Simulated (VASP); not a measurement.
# Zn (P6/mmm) in VASP: single point with PBEsol+D4

Aim: the single point of Zn with PBEsol+D4.

Program: VASP 6.6.1. These are calculated values, not measurements. Logs are shortened: lines on timing, memory, paths and dates and some standing lists are left out, and cuts for length are marked.

### Step 1. The cell of the first run

Symmetry: P6/mmm, No. 191, hexagonal system. The conventional cell has a = 3.306 Å, b = 3.306 Å, c = 5.209 Å, α = 90.00°, β = 90.00°, γ = 120.00°. Zn (site symmetry 6/mmm) has 6 Zn at 3.31 Å within 4.3 Å.

### Step 2. Single point, PBEsol+D4

File INCAR:

```
SYSTEM = Zn
ALGO = Normal ; EDIFF = 1E-6
ENCUT = 500 ; GGA = PS
GGA_COMPAT = .FALSE. ; ISIF = 2
ISMEAR = -1 ; IVDW = 13
LASPH = .TRUE. ; LCHARG = .FALSE.
LREAL = .FALSE. ; LWAVE = .FALSE.
NBANDS = 12 ; NELM = 120
PREC = Accurate ; SIGMA = 0.1
```

File KPOINTS:

```
k-points
0
G
  6 6 4
  0 0 0
```

File POSCAR:

```
Zn
1.0
    3.3057010000      0.0000000000      0.0000000000
   -1.6528510000      2.8628210000      0.0000000000
    0.0000000000      0.0000000000      5.2091000000
Zn
1
Direct
    0.6666666667      0.3333333333      0.0031840000
```

Potentials or basis: VASP PAW PBE potentials, release 64 (Zn).

Command:

```
cat potpaw_PBE.64/Zn/POTCAR > POTCAR
mpirun -np 1 vasp_std > vasp.out
```

OUTCAR:

```text
SYSTEM = Zn
   EDIFF = 1E-6
   ENCUT = 500
   GGA = PS
   ISIF = 2
   ISMEAR = -1
   IVDW = 13
   LASPH = .TRUE.
   LREAL = .FALSE.
   NELM = 120
   PREC = Accurate

 ion  position               nearest neighbor table
   1  0.667  0.333  0.003-

  LATTYP: Found a hexagonal cell.
 ALAT       =     3.3057010000
 C/A-ratio  =     1.5757928500

  Lattice vectors:

 A1 = (   3.3057010000,   0.0000000000,   0.0000000000)
 A2 = (  -1.6528510000,   2.8628210000,   0.0000000000)
 A3 = (   0.0000000000,   0.0000000000,   5.2091000000)

Analysis of symmetry for initial positions (statically):
=====================================================================
 Subroutine PRICEL returns:
 Original cell was already a primitive cell.

 Routine SETGRP: Setting up the symmetry group for a
 hexagonal supercell.

 Subroutine GETGRP returns: Found 24 space group operations
 (whereof  6 operations were pure point group operations)
 out of a pool of 24 trial point group operations.

The static configuration has the point symmetry C_3v.
 The point group associated with its full space group is D_6h.

Analysis of symmetry for dynamics (positions and initial velocities):
=====================================================================
 Subroutine PRICEL returns:
 Original cell was already a primitive cell.

 Routine SETGRP: Setting up the symmetry group for a
 hexagonal supercell.

 Subroutine GETGRP returns: Found 24 space group operations
 (whereof  6 operations were pure point group operations)
 out of a pool of 24 trial point group operations.

The dynamic configuration has the point symmetry C_3v.
 The point group associated with its full space group is D_6h.

 Subroutine INISYM returns: Found 24 space group operations
 (whereof  6 operations are pure point group operations),
 and found     1 'primitive' translations

----------------------------------------------------------------------------------------

                                     Primitive cell

  volume of cell :      49.2970

  direct lattice vectors                    reciprocal lattice vectors
     3.305701000  0.000000000  0.000000000     0.302507698  0.174652956  0.000000000
    -1.652851000  2.862821000  0.000000000     0.000000000  0.349305807  0.000000000
     0.000000000  0.000000000  5.209100000     0.000000000  0.000000000  0.191971742

  length of vectors
     3.305701000  3.305701212  5.209100000     0.349305830  0.349305807  0.191971742

  position of ions in fractional coordinates (direct lattice)
     0.666666667  0.333333333  0.003184000
[... 79 lines left out ...]
   ISYM   =      2    0-nonsym 1-usesym 2-fastsym
   POTIM  = 0.5000    time-step for ionic-motion
   TEBEG  =    0.0;   TEEND  =   0.0 temperature during run
   PSTRESS=    0.0 pullay stress
   NELECT =      12.0000    total number of electrons
   NUPDOWN=      -1.0000    fix difference up-down
   EMIN   =  10.00;   EMAX   =-10.00  energy-range for DOS
   EFERMI =   0.00;   METHOD = LEGACY
   ISMEAR =    -1;   SIGMA  =   0.10  broadening in eV -4-tet -1-fermi 0-gaus
   EFERMI_NEDOS =   21; number of points for ismear=-14 and -15
   IALGO  =     38    algorithm
   IMIX   =      4    mixing-type and parameters
     AMIX     =   0.40;   BMIX     =  1.00
     AMIX_MAG =   1.60;   BMIX_MAG =  1.00
  volume/ion in A,a.u.               =      49.30       332.67
  Fermi-wavevector in a.u.,A,eV,Ry     =   1.022182  1.931645 14.216142  1.044857
  Thomas-Fermi vector in A             =   2.155848
   LORBIT       =      0    0 simple, 1 ext, 2 COOP (PROOUT), +10 PAW based schemes
   GGA     = PS    functional components
   LHFCALC =     F    Hartree Fock is set to
   AEXX    =    0.0000 exact exchange contribution
   IVDW    =    13    specifies the selected vdW correction
   LEPSILON=     F    determine dielectric tensor
   LRPA    =     F    only Hartree local field effects (RPA)
 non-spin polarized calculation
  energy-cutoff  :      500.00
  volume of cell :       49.30
 maximum number of plane-waves:      1284
   NGX = 13   NGY = 13   NGZ = 19

 number of electron      11.9999994 magnetization

 Free energy of the ion-electron system (eV)
  ---------------------------------------------------
  ext. energy  EPLUGINS =         0.00000000
  ---------------------------------------------------
  free energy    TOTEN  =        -0.42429421 eV

  energy without entropy =       -0.40817037  energy(sigma->0) =       -0.41623229

 E-fermi :  -1.6065     XC(G=0):  -6.1440

 val. band max:       -1.6513570623   @ k =   0.3333   0.3333   0.2500
 cond. band min:      -1.5496170135   @ k =   0.3333   0.3333   0.5000
 fundamental gap:      0.1017400488
 Fermi energy:        -1.6065477730

 k-point     1 :       0.0000    0.0000    0.0000
  band No.  band energies     occupation
      1      -8.4124      2.00000
      2      -8.2355      2.00000
      3      -8.2355      2.00000
      4      -8.1447      2.00000
      5      -8.1447      2.00000
      6      -6.7615      2.00000
      7      -0.0416      0.00000
      8       2.5284      0.00000
      9       9.5809      0.00000
     10       9.5809      0.00000
     11      13.6681      0.00000
     12      13.6683      0.00000
[... 286 lines left out ...]
 k-point    21 :       0.3333    0.3333    0.5000
  band No.  band energies     occupation
      1      -8.2527      2.00000
      2      -8.2527      2.00000
      3      -8.1830      2.00000
      4      -8.1830      2.00000
      5      -8.1806      2.00000
      6      -1.5496      0.72279
      7       0.4088      0.00000
      8       0.4088      0.00000
      9       2.9515      0.00000
     10       5.4944      0.00000
     11       5.4944      0.00000
     12      12.5696      0.00000

------------------------ aborting loop because EDIFF is reached ----------------------------------------

  DFT-D4 for vdW energy calculation

  Edisp (eV):   -0.15668

  FORCE on cell =-STRESS in cart. coord.  units (eV):
  Direction    XX          YY          ZZ          XY          YZ          ZX
  --------------------------------------------------------------------------------------
  -------------------------------------------------------------------------------------
  Total      -1.24294    -1.24294    -0.29910     0.00000    -0.00000     0.00000
  in kB     -40.39615   -40.39615    -9.72105     0.00001    -0.00000     0.00000
  external pressure =      -30.17 kB  Pullay stress =        0.00 kB

 VOLUME and BASIS-vectors are now :
 -----------------------------------------------------------------------------
  energy-cutoff  :      500.00
  volume of cell :       49.30
      direct lattice vectors                 reciprocal lattice vectors
     3.305701000  0.000000000  0.000000000     0.302507698  0.174652956  0.000000000
    -1.652851000  2.862821000  0.000000000     0.000000000  0.349305807  0.000000000
     0.000000000  0.000000000  5.209100000     0.000000000  0.000000000  0.191971742

 POSITION                                       TOTAL-FORCE (eV/Angst)
 -----------------------------------------------------------------------------------
      1.65285      0.95427      0.01659         0.000000     -0.000000     -0.000000
 -----------------------------------------------------------------------------------
    total drift:                               -0.000000     -0.000000     -0.000384

  FREE ENERGIE OF THE ION-ELECTRON SYSTEM (eV)
  ---------------------------------------------------
  free  energy   TOTEN  =        -0.5809724888 eV

  energy  without entropy=       -0.5648486545  energy(sigma->0) =       -0.57291057
```

OSZICAR:

```text
N       E                     dE             d eps       ncg     rms          rms(c)
DAV:   1     0.437996596006E+02    0.43800E+02   -0.54931E+03   504   0.986E+02
DAV:   2     0.147335333483E+01   -0.42326E+02   -0.41077E+02   516   0.194E+02
DAV:   3    -0.428300943064E+00   -0.19017E+01   -0.18960E+01   616   0.426E+01
DAV:   4    -0.438300815158E+00   -0.99999E-02   -0.99992E-02   548   0.351E+00
DAV:   5    -0.438327875515E+00   -0.27060E-04   -0.27060E-04   604   0.157E-01    0.661E-01
DAV:   6    -0.425852220842E+00    0.12476E-01   -0.58996E-02   596   0.367E+00    0.499E-01
DAV:   7    -0.424699947871E+00    0.11523E-02   -0.16873E-03   528   0.552E-01    0.248E-01
DAV:   8    -0.424152357501E+00    0.54759E-03   -0.11537E-03   532   0.348E-01    0.364E-02
DAV:   9    -0.424265605025E+00   -0.11325E-03   -0.19907E-04   524   0.111E-01    0.936E-03
DAV:  10    -0.424290550999E+00   -0.24946E-04   -0.28929E-05   548   0.301E-02    0.579E-03
DAV:  11    -0.424293348158E+00   -0.27972E-05   -0.17415E-06   520   0.859E-03    0.237E-03
DAV:  12    -0.424294208724E+00   -0.86057E-06   -0.12395E-06   516   0.537E-03
   1 F= -.58097249E+00 E0= -.57291057E+00  d E =-.161238E-01
```

Run time: 8.3 s. Hardware: 1 thread of Intel Xeon 6975P-C, shared host; peak memory 0.16 GiB.

Results:

```
Free energy                : -0.5810 eV
Pressure                   : -3.0 GPa
Band gap on the k mesh     : zero (band 6 reaches -1.55 eV, above the bottom of band 7 at -1.80 eV)
Dispersion energy per atom : -0.157 eV
```

Caveat: the k points lie up to 0.37 Å⁻¹ apart; the PAW data sets were made with another functional, which shifts forces and pressure a little; pairwise dispersion overbinds metals, which lowers pressure and volume.
